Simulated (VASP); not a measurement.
A run of VASP 6.6.1 is set up as follows.

File INCAR:

```
  PREC = Accurate
  ENCUT = 500
  EDIFF = 1E-6
  ISMEAR = 0
  SIGMA = 0.2
  LREAL = F
  LASPH = T
  NELM = 120
  ALGO = Normal
  ISIF = 2
  LWAVE = F
  LCHARG = F
  GGA = PE
  NBANDS = 42
  GGA_COMPAT = F
```

File KPOINTS:

```
regular mesh
0
Gamma
  4 4 2
```

Contents of POSCAR:

```
CdTe2Pb3
1.0
    4.3788108554      0.0000000028      0.0000000000
   -2.1894054302      3.7921614378      0.0000000000
    0.0000000000      0.0000000000     12.1462528949
Cd Te Pb
1 2 3
Direct
    0.0000000000      0.0000000000      0.0000000000
    0.3333333333      0.6666666667      0.6683484966
    0.6666666667      0.3333333333      0.3316515034
    0.3333333333      0.6666666667      0.1652750980
    0.6666666667      0.3333333333      0.8347249020
    0.0000000000      0.0000000000      0.5000000000
```

Potentials or basis: VASP PAW PBE potentials, release 64 (Cd, Te, Pb_d).

The run is started by

```console
$ cat potpaw_PBE.64/Cd/POTCAR potpaw_PBE.64/Te/POTCAR potpaw_PBE.64/Pb_d/POTCAR > POTCAR
$ mpirun -np 1 vasp_std > vasp.out
```

**Question.** What does it give for the band gap on the k mesh?

**Answer.** Zero (bands 33 and 34 overlap by 2.03 eV).

**Question.** Predict the largest force.

**Answer.** 0.007 eV/Å.

**Question.** What does it give for the pressure?

**Answer.** 0.0 GPa.

Forces in eV/Å, atoms in the order of the input:
```
Cd   0.000  0.000  0.000
Te   0.000  0.000 -0.007
Te   0.000  0.000  0.007
Pb   0.000  0.000 -0.007
Pb   0.000  0.000  0.007
Pb   0.000  0.000  0.000
```

Caveat: the k points lie up to 0.41 Å⁻¹ apart, too coarse for converged energies and pressures of a metal; spin-orbit coupling is left out, which moves the levels of the heavy elements.

The PBE single point behind this (6 atoms in its input) needed 58 s of wall time on one MPI rank of Intel Xeon 8481C. The host was shared with other jobs.
